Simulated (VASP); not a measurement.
## Si3Bi: single point with PBE

Si3Bi:

```
CELL_PARAMETERS angstrom
5.56415 0.00000 0.00000
0.00000 5.56415 0.00000
0.00000 0.00000 5.56415
ATOMIC_POSITIONS crystal
Si 0.00000 0.50000 0.50000
Si 0.50000 0.00000 0.50000
Si 0.50000 0.50000 0.00000
Bi 0.50000 0.50000 0.50000
```

```yaml
Program: VASP 6.6.1
Task: single point
Functional: PBE
Potentials_or_basis: VASP PAW PBE potentials, release 64 (Si, Bi_d)
Cutoff: 500 eV
k_mesh: 8 × 8 × 8
Occupations: tetrahedron
Spin: no spin polarisation
```

The pressure is 0.0 GPa and the band gap on the k mesh is zero (an odd number of electrons rules out a gap without spin polarisation).

Levels at points of the mesh, in eV from the Fermi level:
```csv
k point,band 9,band 10,band 11,band 12,band 13,band 14,band 15,band 16,band 17,band 18
"(0.00, 0.00, 0.00)",-5.04,-4.17,-4.17,-4.17,0.84,0.84,0.84,0.95,0.95,0.95
"(0.50, 0.00, 0.00)",-5.36,-4.00,-4.00,-0.47,0.01,0.01,0.34,0.94,0.94,1.40
"(0.50, 0.50, 0.00)",-5.69,-3.83,-1.57,-0.09,-0.09,0.09,0.09,0.94,1.84,1.84
"(0.50, 0.50, 0.50)",-7.55,-1.46,-1.46,-1.46,0.99,0.99,1.44,1.44,1.44,2.23
```

Wall time 2.2 min on 1 thread of Intel(R) Xeon(R) Processor (Emerald Rapids), with other jobs on the host, peak memory 0.31 GiB.

Caveat: spin-orbit coupling is left out, which moves the levels of the heavy elements; an odd number of electrons without spin polarisation forces a metal; a magnetic or distorted state may lie lower; tetrahedron occupations give inexact forces and stress in metals.
